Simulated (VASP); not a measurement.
# Sc (I4_1/amd) in VASP: relaxation of cell and atoms with PBE

Aim: the relaxation of cell and atoms of Sc with PBE.

All numbers are computed with VASP 6.6.1; they aren't measurements. Logs are shortened: lines on timing, memory, paths and dates and some standing lists are left out, and cuts for length are marked.

## 1. The cell of the first run

Symmetry: I4_1/amd, No. 141, tetragonal system. The conventional cell has a = 4.539 Å, b = 4.539 Å, c = 2.497 Å, α = 90.00°, β = 90.00°, γ = 90.00°. Within 3.1 Å of Sc (site symmetry -4m2) lie 10 Sc at 2.35 to 2.94 Å.

## 2. Relaxation of cell and atoms, PBE, target pressure 89 GPa, at which the enthalpy is minimised

The input, INCAR:

```
SYSTEM = Sc
PREC = Accurate
ENCUT = 600
EDIFF = 1E-6
ISMEAR = -1
SIGMA = 0.1
LREAL = .FALSE.
LASPH = .TRUE.
NELM = 100
ALGO = Normal
ISIF = 3
LWAVE = .FALSE.
LCHARG = .FALSE.
GGA = PE
IBRION = 2
NSW = 60
EDIFFG = -0.005
PSTRESS = 890.0
```

The input, KPOINTS:

```
Automatic mesh
0
G
  17 17 17
  0 0 0
```

The input, POSCAR:

```
Sc
1.0
   -2.2695498060      2.2695498060      1.2482523933
    2.2695498060     -2.2695498060      1.2482523933
    2.2695498060      2.2695498060     -1.2482523933
Sc
2
Direct
   -0.3750000000     -0.1250000000     -0.2500000000
    0.3750000000      0.1250000000      0.2500000000
```

Potentials or basis: VASP PAW PBE potentials, release 64 (Sc_sv).

The run is started by

```sh
$ cat potpaw_PBE.64/Sc_sv/POTCAR > POTCAR
$ mpirun -np 1 vasp_std > vasp.out
```

OUTCAR:

```text
SYSTEM = Sc
   PREC = Accurate
   ENCUT = 600
   EDIFF = 1E-6
   ISMEAR = -1
   LREAL = .FALSE.
   LASPH = .TRUE.
   NELM = 100
   ISIF = 3
   GGA = PE
   IBRION = 2
   NSW = 60
   EDIFFG = -0.005
   PSTRESS = 890.0

 ion  position               nearest neighbor table
   1  0.625  0.875  0.750-   2 2.35   2 2.35   2 2.35   2 2.35   2 2.94   2 2.94   2 2.94   2 2.94

   2  0.375  0.125  0.250-   1 2.35   1 2.35   1 2.35   1 2.35   1 2.94   1 2.94   1 2.94   1 2.94

  LATTYP: Found a body centered tetragonal cell.
 ALAT       =     4.5390996120
 C/A-ratio  =     0.5500000000

  Lattice vectors:

 A1 = (  -2.2695498060,   2.2695498060,   1.2482523933)
 A2 = (   2.2695498060,  -2.2695498060,   1.2482523933)
 A3 = (   2.2695498060,   2.2695498060,  -1.2482523933)

Analysis of symmetry for initial positions (statically):
=====================================================================
 Subroutine PRICEL returns:
 Original cell was already a primitive cell.

 Routine SETGRP: Setting up the symmetry group for a
 body centered tetragonal supercell.

 Subroutine GETGRP returns: Found 16 space group operations
 (whereof  4 operations were pure point group operations)
 out of a pool of 16 trial point group operations.

The static configuration has the point symmetry C_2h.
 The point group associated with its full space group is D_4h.

Analysis of symmetry for dynamics (positions and initial velocities):
=====================================================================
 Subroutine PRICEL returns:
 Original cell was already a primitive cell.

 Routine SETGRP: Setting up the symmetry group for a
 body centered tetragonal supercell.

 Subroutine GETGRP returns: Found 16 space group operations
 (whereof  4 operations were pure point group operations)
 out of a pool of 16 trial point group operations.

The dynamic configuration has the point symmetry C_2h.
 The point group associated with its full space group is D_4h.

 Subroutine INISYM returns: Found 16 space group operations
 (whereof  4 operations are pure point group operations),
 and found     1 'primitive' translations

----------------------------------------------------------------------------------------

                                     Primitive cell

  volume of cell :      25.7183

  direct lattice vectors                    reciprocal lattice vectors
    -2.269549806  2.269549806  1.248252393     0.000000000  0.220308009  0.400560017
     2.269549806 -2.269549806  1.248252393     0.220308009  0.000000000  0.400560017
     2.269549806  2.269549806 -1.248252393     0.220308009  0.220308009  0.000000000

  length of vectors
     3.443812812  3.443812812  3.443812812     0.457147620  0.457147620  0.311562575

  position of ions in fractional coordinates (direct lattice)
     0.625000000  0.875000000  0.750000000
     0.375000000  0.125000000  0.250000000

  ion indices of the primitive-cell ions
   primitive index   ion index
                 1           1
                 2           2

----------------------------------------------------------------------------------------

 KPOINTS: Automatic mesh

Automatic generation of k-mesh.
 Grid dimensions read from file:
 generate k-points for:   17   17   17

 Generating k-lattice:

  Cartesian coordinates                     Fractional coordinates (reciprocal lattice)
     0.000000000  0.012959295  0.023562354     0.058823529  0.000000000  0.000000000
     0.012959295  0.000000000  0.023562354     0.000000000  0.058823529  0.000000000
     0.012959295  0.012959295  0.000000000     0.000000000  0.000000000  0.058823529

  Length of vectors
     0.026891036  0.026891036  0.018327210

  Shift w.r.t. Gamma in fractional coordinates (k-lattice)
     0.000000000  0.000000000  0.000000000

 Subroutine IBZKPT returns following result:
 ===========================================

 Found    405 irreducible k-points:

 Following reciprocal coordinates:
            Coordinates               Weight
  0.000000  0.000000  0.000000      1.000000
  0.058824 -0.000000  0.000000      8.000000
  0.117647 -0.000000  0.000000      8.000000
  0.176471 -0.000000  0.000000      8.000000
  0.235294 -0.000000  0.000000      8.000000
  0.294118  0.000000  0.000000      8.000000
[... 16 lines left out ...]
 -0.176471  0.058824 -0.000000     16.000000
 -0.117647  0.058824  0.000000     16.000000
 [... further k-points ...]
   k-points           NKPTS =    405   k-points in BZ     NKDIM =    405   number of bands    NBANDS=     15
   number of dos      NEDOS =    301   number of ions     NIONS =      2
   total plane-waves  NPLWV =  21952
   dimension x,y,z NGX =    28 NGY =   28 NGZ =   28
   dimension x,y,z NGXF=    56 NGYF=   56 NGZF=   56
   ions per type =               2
   NGX,Y,Z   is equivalent  to a cutoff of  13.52, 13.52, 13.52 a.u.
   NGXF,Y,Z  is equivalent  to a cutoff of  27.03, 27.03, 27.03 a.u.
 SYSTEM =  Sc
   PREC   = accura    normal or accurate (medium, high low for compatibility)
   ISTART =      0    job   : 0-new  1-cont  2-samecut
   ICHARG =      2    charge: 1-file 2-atom 10-const
   ISPIN  =      1    spin polarized calculation?
   LNONCOLLINEAR =      F non collinear calculations
   LSORBIT =      F    spin-orbit coupling
   LASPH  =      T    aspherical Exc in radial PAW
   ENCUT  =  600.0 eV  44.10 Ry    6.64 a.u.   6.88  6.88  6.88*2*pi/ulx,y,z
   NELM   =    100;   NELMIN=  2; NELMDL= -5     # of ELM steps
   EDIFF  = 0.1E-05   stopping-criterion for ELM
   LREAL  =      F    real-space projection
   EDIFFG = -.5E-02   stopping-criterion for IOM
   NSW    =     60    number of steps for IOM
   IBRION =      2    ionic relax: 0-MD 1-quasi-New 2-CG
   NFREE  =      1    steps in history (QN), initial steepest desc. (CG)
   ISIF   =      3    stress and relaxation
   ISYM   =      2    0-nonsym 1-usesym 2-fastsym
   POTIM  = 0.5000    time-step for ionic-motion
   TEBEG  =    0.0;   TEEND  =   0.0 temperature during run
   PSTRESS=  890.0 pullay stress
   NELECT =      22.0000    total number of electrons
   NUPDOWN=      -1.0000    fix difference up-down
   EMIN   =  10.00;   EMAX   =-10.00  energy-range for DOS
   EFERMI =   0.00;   METHOD = LEGACY
   ISMEAR =    -1;   SIGMA  =   0.10  broadening in eV -4-tet -1-fermi 0-gaus
   EFERMI_NEDOS =   21; number of points for ismear=-14 and -15
   IALGO  =     38    algorithm
   IMIX   =      4    mixing-type and parameters
     AMIX     =   0.40;   BMIX     =  1.00
     AMIX_MAG =   1.60;   BMIX_MAG =  1.00
  volume/ion in A,a.u.               =      12.86        86.78
  Fermi-wavevector in a.u.,A,eV,Ry     =   1.554062  2.936752 32.859565  2.415110
  Thomas-Fermi vector in A             =   2.658203
   LORBIT       =      0    0 simple, 1 ext, 2 COOP (PROOUT), +10 PAW based schemes
   GGA     = PE    functional components
   LHFCALC =     F    Hartree Fock is set to
   AEXX    =    0.0000 exact exchange contribution
   IVDW    =     0    specifies the selected vdW correction
   LEPSILON=     F    determine dielectric tensor
   LRPA    =     F    only Hartree local field effects (RPA)
 conjugate gradient relaxation of ions
 non-spin polarized calculation
  energy-cutoff  :      600.00
  volume of cell :       25.72
 maximum number of plane-waves:       873
   NGX = 13   NGY = 13   NGZ = 13

--------------------------------------- Ionic step        1  -------------------------------------------

 number of electron      21.9999997 magnetization

 Free energy of the ion-electron system (eV)
  ---------------------------------------------------
  ext. energy  EPLUGINS =         0.00000000
  ---------------------------------------------------
  free energy    TOTEN  =        -7.87195593 eV

  energy without entropy =       -7.80692010  energy(sigma->0) =       -7.83943802

------------------------ aborting loop because EDIFF is reached ----------------------------------------

  FORCE on cell =-STRESS in cart. coord.  units (eV):
  Direction    XX          YY          ZZ          XY          YZ          ZX
  --------------------------------------------------------------------------------------
  -------------------------------------------------------------------------------------
  Total       12.1828199     12.1828199     15.4519026     -0.0000000      0.0000000     -0.0000000
  in kB      758.9559554    758.9559554    962.6107523     -0.0000000      0.0000000     -0.0000000
  external PRESSURE =     -63.1591123 kB  Pullay stress =     890.0000000 kB
[... 93 lines left out ...]
  FREE ENERGIE OF THE ION-ELECTRON SYSTEM (eV)
  ---------------------------------------------------
  free  energy   TOTEN  =        -7.1171209116 eV

  energy  without entropy=       -7.0664839929  energy(sigma->0) =       -7.09180245

  enthalpy is  TOTEN    =         6.3101197344 eV   P V=       13.4272406460

[... ionic steps 4 to 7 ...]

--------------------------------------- Ionic step        8  -------------------------------------------

 number of electron      21.9999997 magnetization

------------------------ aborting loop because EDIFF is reached ----------------------------------------

  FORCE on cell =-STRESS in cart. coord.  units (eV):
  Direction    XX          YY          ZZ          XY          YZ          ZX
  --------------------------------------------------------------------------------------
  -------------------------------------------------------------------------------------
  Total       13.7896670     13.7896670     13.7530429      0.0000000     -0.0000000     -0.0000000
  in kB      889.8469789    889.8469789    887.4836277      0.0000000     -0.0000000     -0.0000000
  external PRESSURE =      -0.9408048 kB  Pullay stress =     890.0000000 kB
[... 61 lines left out ...]
  enthalpy is  TOTEN    =         6.2600281829 eV   P V=       13.7936931718

--------------------------------------- Ionic step       10  -------------------------------------------

 number of electron      21.9999997 magnetization

 Free energy of the ion-electron system (eV)
  ---------------------------------------------------
  ext. energy  EPLUGINS =         0.00000000
  ---------------------------------------------------
  free energy    TOTEN  =        -7.52981204 eV

  energy without entropy =       -7.48243760  energy(sigma->0) =       -7.50612482

 E-fermi :   8.5985     XC(G=0): -13.0290

 val. band max:        8.5981537889   @ k =   0.2353   0.1176   0.0588
 cond. band min:       8.6029055195   @ k =  -0.3529   0.1176   0.0588
 fundamental gap:      0.0047517306
 Fermi energy:         8.5985262994

 k-point     1 :       0.0000    0.0000    0.0000
  band No.  band energies     occupation
      1     -40.5861      2.00000
      2     -38.6314      2.00000
      3     -19.9948      2.00000
      4     -19.9948      2.00000
      5     -17.5036      2.00000
      6     -17.4275      2.00000
      7     -16.8481      2.00000
      8     -16.8481      2.00000
      9       3.7260      2.00000
     10       4.1840      2.00000
     11       8.0536      1.99143
     12       8.7926      0.25124
     13      10.2952      0.00000
     14      12.2749      0.00000
     15      12.2749      0.00000
[... 397 lines left out ...]
 k-point    24 :      -0.1176    0.0588    0.0000
  band No.  band energies     occupation
      1     -40.5338      2.00000
      2     -38.6737      2.00000
      3     -19.9946      2.00000
      4     -19.8949      2.00000
      5     -17.6226      2.00000
      6     -17.4771      2.00000
      7     -16.9448      2.00000
      8     -16.8422      2.00000
      9       4.0398      2.00000
     10       4.4161      2.00000
     11       8.1186      1.98367
     12       8.7235      0.44538
     13      10.0074      0.00000
     14      11.6643      0.00000
     15      11.9828      0.00000

 [... further k-points ...]

------------------------ aborting loop because EDIFF is reached ----------------------------------------

  FORCE on cell =-STRESS in cart. coord.  units (eV):
  Direction    XX          YY          ZZ          XY          YZ          ZX
  --------------------------------------------------------------------------------------
  -------------------------------------------------------------------------------------
  Total       13.7813567     13.7813567     13.7841701      0.0000000     -0.0000000      0.0000000
  in kB      889.4528760    889.4528760    889.6344546      0.0000000     -0.0000000      0.0000000
  external PRESSURE =      -0.4865978 kB  Pullay stress =     890.0000000 kB
[... 17 lines left out ...]
  FREE ENERGIE OF THE ION-ELECTRON SYSTEM (eV)
  ---------------------------------------------------
  free  energy   TOTEN  =        -7.5298120368 eV

  energy  without entropy=       -7.4824375965  energy(sigma->0) =       -7.50612482

  enthalpy is  TOTEN    =         6.2600218940 eV   P V=       13.7898339309

 reached required accuracy - stopping structural energy minimisation
```

Run time: 12 min. Hardware: 1 thread of Intel Xeon Platinum 8488C (Sapphire Rapids), shared host; peak memory 0.31 GiB.

What came out:

```yaml
Free_energy: -7.5298 eV
Relaxed_volume: 12.41 Å³/atom
Relaxed_cell: a = 3.331 Å, b = 3.331 Å, c = 3.331 Å, α = 99.20°, β = 99.20°, γ = 132.86°
Space_group_after_relaxing_to_0.1_Å: I4_1/amd (No. 141)
Energy_change_on_relaxing_the_run_minimises_the_enthalpy: +171.1 meV/atom
Ionic_steps: 10
Pressure_after_relaxing: 89.0 GPa
Band_gap_on_the_k_mesh: zero (bands 11 and 12 overlap by 3.04 eV)
```

Step by step:
| step | energy change (eV) | largest force (eV/Å) | pressure (GPa) | volume (Å³) |
| --- | --- | --- | --- | --- |
| 1 | 0.0000 | 0.0000 | 82.68 | 25.72 |
| 2 | 0.9534 | 0.0000 | 101.80 | 23.83 |
| 3 | 0.7548 | 0.0000 | 97.93 | 24.17 |
| 4 | 0.3432 | 0.0000 | 88.33 | 24.83 |
| 5 | 0.4289 | 0.0000 | 90.60 | 24.67 |
| 6 | 0.4236 | 0.0000 | 90.46 | 24.68 |
| 7 | 0.2985 | 0.0000 | 88.14 | 24.90 |
| 8 | 0.3399 | 0.0000 | 88.91 | 24.83 |
| 9 | 0.3383 | 0.0000 | 88.89 | 24.83 |
| 10 | 0.3421 | 0.0000 | 88.95 | 24.82 |

Final structure:
```
CELL_PARAMETERS angstrom
-2.15864 2.15864 1.33186
2.15864 -2.15864 1.33186
2.15864 2.15864 -1.33186
ATOMIC_POSITIONS crystal
Sc 0.62500 0.87500 0.75000
Sc 0.37500 0.12500 0.25000
```

Caveat: the cell is relaxed towards a set pressure, so the run minimises the enthalpy, not the energy.
